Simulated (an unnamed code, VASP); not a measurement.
Cs3Mg in VASP and in the unnamed code

```
Cs Mg
1.0
     5.33111    0.00000    0.00000
     0.00000    5.33111    0.00000
     0.00000    0.00000    5.33111
Cs Mg
3 1
Direct
  0.00000 0.50000 0.50000
  0.50000 0.00000 0.50000
  0.50000 0.50000 0.00000
  0.00000 0.00000 0.00000
```

Alike in both runs: task relaxation of cell and atoms; functional PBE; k mesh 4 × 4 × 4; occupations gaussian, width 0.1 eV; no spin polarisation.

```csv
,VASP,unnamed code
version,VASP 6.6.1,unnamed code
potentials or method,"VASP PAW PBE potentials, release 64 (Cs_sv, Mg), cutoff 600 eV","scalar-relativistic, plane waves, PAW"
valence electrons in the cell,29,37
```

VASP gave:

```
gap on the k mesh at the Fermi level, each at its own relaxed structure (eV) : none
relaxed volume (Å³/atom)                                                     : 77.56
relaxed cell length with the largest relative difference (Å)                 : 6.770
```

Q: What did the unnamed code give for the same quantities?

A: gap on the k mesh at the Fermi level, each at its own relaxed structure (eV): none; relaxed volume (Å³/atom): 77.63; relaxed cell length with the largest relative difference (Å): 6.772.

A gap of «none» marks a metal or a gap that the smearing closes. VASP's potentials hold 29 valence electrons a cell and the unnamed code's 37, so a difference there can come from the potentials and not from the codes.

Neither program's run includes spin-orbit coupling. Noted on VASP's run: the volume moved by over 15 %.

How long it took:

|  | VASP | unnamed code |
| --- | --- | --- |
| wall time | not given | 32 s |
| run on | 1 core | 1 thread |
| processor | AMD EPYC 7R13 | Intel Xeon Platinum 8488C (Sapphire Rapids) |
| launch command | `mpirun -np 1 vasp_std > vasp.out` | `dft run input.yaml --threads 1 --pin off --max-ram 2560MiB --backend cpu --events-out ev --progress --plain --runs-dir out` |

Each run was timed once on a host shared with other jobs, which can slow it. The unnamed code's time covers its whole relaxation, of 10 steps. The unnamed code was a development build.
